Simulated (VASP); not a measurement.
Input of a VASP 6.6.1 run:

The input INCAR:

```
SYSTEM = AlAs
  PREC = Accurate
  ENCUT = 400
  EDIFF = 1E-6
  ISMEAR = 0
  SIGMA = 0.05
  LREAL = .False.
  LASPH = .True.
  NELM = 120
  ALGO = Normal
  ISIF = 2
  LWAVE = .False.
  LCHARG = .False.
  LDIPOL = .True.
  IDIPOL = 3
  DIPOL = 0.5 0.5 0.366
  GGA = PE
  IVDW = 12
  NBANDS = 16
  GGA_COMPAT = .False.
  NELMDL = -8
```

File KPOINTS:

```
Automatic mesh
0
Gamma
  9 9 1
  0 0 0
```

POSCAR

```
AlAs
1.0
    4.0381638309      0.0000000000      0.0000000000
   -2.0190819154      3.4971524622      0.0000000000
    0.0000000000      0.0000000000     18.4172773539
Al As
2 2
Direct
    0.3333333333      0.6666666667      0.2692384212
    0.6666666667      1.3333333333      0.4879807792
    0.6666666667      0.3333333333      0.2443357894
    1.0000000000      1.0000000000      0.4630781474
```

Potentials or basis: VASP PAW PBE potentials, release 64 (Al, As).

Run with:

```bash
$ cat potpaw_PBE.64/Al/POTCAR potpaw_PBE.64/As/POTCAR > POTCAR
$ mpirun -np 1 vasp_std > vasp.out
```

Estimate the largest force.

0.136 eV/Å.

Estimate the dispersion energy per atom.

-0.185 eV.

Predict the band gap on the k mesh.

1.30 eV (least direct gap 1.62 eV).

Forces on the atoms (eV/Å):
```
Al   0.000  0.000  0.136
Al   0.000  0.000 -0.081
As   0.000  0.000  0.016
As   0.000  0.000 -0.072
```

Caveat: the cell differs from its parent crystal (layers slid over each other).

Run time: the PBE+D3(BJ) single point behind this (4 atoms in its input) needed 29 s of wall time on one MPI rank of Intel Xeon 6975P-C (Granite Rapids). The host was shared with other jobs.
